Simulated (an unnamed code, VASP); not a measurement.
**One calculation of GaAs, two programs**

```
Ga As
1.0
     0.08251    2.83060    2.83060
     2.83060    0.08251    2.83060
     2.83060    2.83060    0.08251
Ga As
1 1
Direct
  0.00206 0.00206 0.00206
  0.24794 0.24794 0.24794
```

Change from the starting cell: epitaxial_111 strain -3.0%.

Alike in both runs: task single point; functional r2SCAN; k mesh 8 × 8 × 8; no spin polarisation.

|  | VASP | unnamed code |
| --- | --- | --- |
| version | VASP 6.6.1 | unnamed code |
| potentials or method | VASP PAW PBE potentials, release 64 (Ga_d, As) | plane waves, PAW |
| plane-wave cutoff (eV) | 520 | 500 |
| occupations | gaussian, width 0.01 eV | fixed |
| valence electrons in the cell | 18 | 28 |

|  | VASP | unnamed code | unnamed code less VASP |
| --- | --- | --- | --- |
| gap on the k mesh at the Fermi level (eV) | 1.09 | 1.11 | +0.020 |
| pressure (GPa) | 4.0 | 3.9 | -0.11 |
| traceless stress, the component that is largest in VASP (GPa) | -1.94 | -1.95 | -0.006 |

VASP's potentials were made for PBE, not for r2SCAN. VASP's potentials hold 18 valence electrons a cell and the unnamed code's 28, so a difference there can come from the potentials and not from the codes.

Cost of the runs:

|  | VASP | unnamed code |
| --- | --- | --- |
| wall time | not given | 4.6 s |
| run on | 1 core | 2 threads |
| processor | Intel Xeon 8259CL | AMD EPYC 7R13 (Zen 3) |
| launch command | `mpirun -np 1 vasp_std > vasp.out` | `dft run input.yaml --threads 2 --pin off --max-ram 29491MiB --backend cpu --events-out ev --progress --plain --runs-dir out` |

Each run was timed once on a shared host, so it is rough. A time includes anything else that the run computed. The unnamed code was a development build. These times show the scale of the cost.
